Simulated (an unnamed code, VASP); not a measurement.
**Two plane-wave programs on MgF2**

File INCAR:

```
SYSTEM = MgF2
PREC = Accurate ; ENCUT = 600
EDIFF = 1E-6 ; ISMEAR = 0
SIGMA = 0.02 ; LREAL = .FALSE.
LASPH = .TRUE. ; NELM = 120
ALGO = Normal ; ISIF = 2
LWAVE = .FALSE. ; LCHARG = .FALSE.
GGA = PS ; NBANDS = 25
GGA_COMPAT = .FALSE.
```

KPOINTS

```
Automatic mesh
0
G
  6 6 8
  0 0 0
```

The input POSCAR:

```
MgF2
1.0
    4.6387877454      0.0000000000      0.0000000000
    0.0000000000      4.6387877454      0.0000000000
    0.0000000000      0.0000000000      3.0621929261
Mg F
2 4
Direct
    0.0000000000      0.0000000000      0.0000000000
    0.5000000000      0.5000000000      0.5000000000
    0.3033761543      0.3033761543      0.0000000000
    0.1966238457      0.8033761543      0.5000000000
    0.6966238457      0.6966238457      0.0000000000
    0.8033761543      0.1966238457      0.5000000000
```

Input for the unnamed code:

```yaml
crystal:
  lattice:
    - [4.6387877434, 0.0, 0.0]
    - [0.0, 4.6387877434, 0.0]
    - [0.0, 0.0, 3.0621929218]
  atoms:
    - { symbol: Mg, position: [0.0, 0.0, 0.0] }
    - { symbol: Mg, position: [0.5, 0.5, 0.5] }
    - { symbol: F, position: [0.3033761532, 0.3033761532, 0.0] }
    - { symbol: F, position: [0.1966238468, 0.8033761532, 0.5] }
    - { symbol: F, position: [0.6966238468, 0.6966238468, 0.0] }
    - { symbol: F, position: [0.8033761532, 0.1966238468, 0.5] }
basis:
  ecutwfc: 420
kpoints:
  mp_grid: { grid: [6, 6, 8] }
hamiltonian:
  xc: pbesol
scf:
  occupations: { method: gaussian, width: 0.02 }
output:
  forces: false
  stress: false
  eigenvalues: true
  eigenstates:
    kpoints:
      - [0.0, 0.0, 0.0]
      - [0.01476572, 0.0, 0.0]
      - [-0.01476572, 0.0, 0.0]
      - [0.0, 0.01476572, 0.0]
      - [0.0, -0.01476572, 0.0]
      - [0.0, 0.0, 0.009747263]
      - [0.0, 0.0, -0.009747263]
      - [0.010440941, 0.010440941, 0.0]
      - [-0.010440941, -0.010440941, 0.0]
      - [0.010440941, 0.0, 0.006892356]
      - [-0.010440941, 0.0, -0.006892356]
      - [0.0, 0.010440941, 0.006892356]
      - [0.0, -0.010440941, -0.006892356]
      - [0.008524992, 0.008524992, 0.005627585]
      - [-0.008524992, -0.008524992, -0.005627585]
      - [0.0, 0.0, 0.0]
      - [0.01476572, 0.0, 0.0]
      - [-0.01476572, 0.0, 0.0]
      - [0.0, 0.01476572, 0.0]
      - [0.0, -0.01476572, 0.0]
      - [0.0, 0.0, 0.009747263]
      - [0.0, 0.0, -0.009747263]
      - [0.010440941, 0.010440941, 0.0]
      - [-0.010440941, -0.010440941, 0.0]
      - [0.010440941, 0.0, 0.006892356]
      - [-0.010440941, 0.0, -0.006892356]
      - [0.0, 0.010440941, 0.006892356]
      - [0.0, -0.010440941, -0.006892356]
      - [0.008524992, 0.008524992, 0.005627585]
      - [-0.008524992, -0.008524992, -0.005627585]
    e_range: [-8.391372, 8.391372]
checkpoint:
  read: start.run
  write: ck
  compress: false
  write_wavefunctions: false
  write_every: 100000
```

Alike in both runs: task single point; functional PBEsol; k mesh 6 × 6 × 8; occupations gaussian, width 0.02 eV; no spin polarisation.

```csv
,VASP,unnamed code
version,VASP 6.6.1,unnamed code
potentials or method,"VASP PAW PBE potentials, release 64 (Mg, F)","scalar-relativistic, plane waves, PAW"
plane-wave cutoff (eV),600,420
valence electrons in the cell,32,48
```

```tsv
	VASP	unnamed code	unnamed code less VASP
gap on the k mesh at the Fermi level (eV)	6.86	6.89	+0.028
least direct gap on the mesh (eV)	6.86	6.89	+0.028
```

VASP's potentials were made for PBE, not for PBEsol. VASP's potentials hold 32 valence electrons a cell and the unnamed code's 48, so a difference there can come from the potentials and not from the codes.

Time and hardware:

|  | unnamed code | VASP |
| --- | --- | --- |
| wall time | 5.5 s | not given |
| run on | 1 thread | 1 core |
| processor | Arm Neoverse V2 | Intel Xeon 6975P-C (Granite Rapids) |
| launch command | `dft run input.yaml --threads 1 --pin off --max-ram 2560MiB --backend cpu --events-out ev --progress --plain --runs-dir out` | `mpirun -np 1 vasp_std > vasp.out` |

Each time is that of a single run on a host shared with other jobs, which can slow it. A run may also have computed things that aren't shown. The unnamed code was a development build.
